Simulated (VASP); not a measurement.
Set up this calculation in VASP 6.6.1, as the native input.

```
Task                   : single point
Functional             : PBE
Potentials or basis    : VASP PAW PBE potentials, release 64 (Tl_d, B)
Cutoff                 : 500 eV
k mesh                 : 8 × 8 × 8
Occupations            : gaussian, width 0.1 eV
Spin                   : no spin polarisation
Dipole correction      : no
Further INCAR settings : ALGO = Normal; EDIFF = 1e-06; NBANDS = 38
```

The structure of Tl2B lies in POSCAR:

```
Tl2B
1.0
    5.2756750914      0.0000000000      0.0000000000
    0.0000000000      5.2756750914      0.0000000000
    0.0000000000      0.0000000000      5.2756750914
Tl B
4 2
Direct
    0.2500000000      0.2500000000      0.2500000000
    0.7500000000      0.7500000000      0.2500000000
    0.7500000000      0.2500000000      0.7500000000
    0.2500000000      0.7500000000      0.7500000000
    0.5000000000      0.5000000000      0.5000000000
    0.0000000000      0.0000000000      0.0000000000
```

The input as run:

INCAR

```
SYSTEM = Tl2B
ALGO = Normal ; EDIFF = 1E-6
ENCUT = 500 ; GGA = PE
GGA_COMPAT = .FALSE. ; ISIF = 2
ISMEAR = 0 ; LASPH = .TRUE.
LCHARG = .FALSE. ; LREAL = .FALSE.
LWAVE = .FALSE. ; NBANDS = 38
NELM = 120 ; PREC = Accurate
SIGMA = 0.1
```

KPOINTS

```
k-points
0
G
  8 8 8
  0 0 0
```

Potentials or basis: VASP PAW PBE potentials, release 64 (Tl_d, B).

Run with:

```sh
$ cat potpaw_PBE.64/Tl_d/POTCAR potpaw_PBE.64/B/POTCAR > POTCAR
$ mpirun -np 1 vasp_std > vasp.out
```

It gave:

```json
{
  "Pressure": "-0.1 GPa",
  "Band gap on the k mesh": "zero (bands 29 and 30 overlap by 3.20 eV)"
}
```

Caveat: spin-orbit coupling is left out, which moves the levels of the heavy elements.

Run time: 2.5 min on 1 thread of Intel Xeon 8481C, with other jobs on the host, peak memory 0.32 GiB.
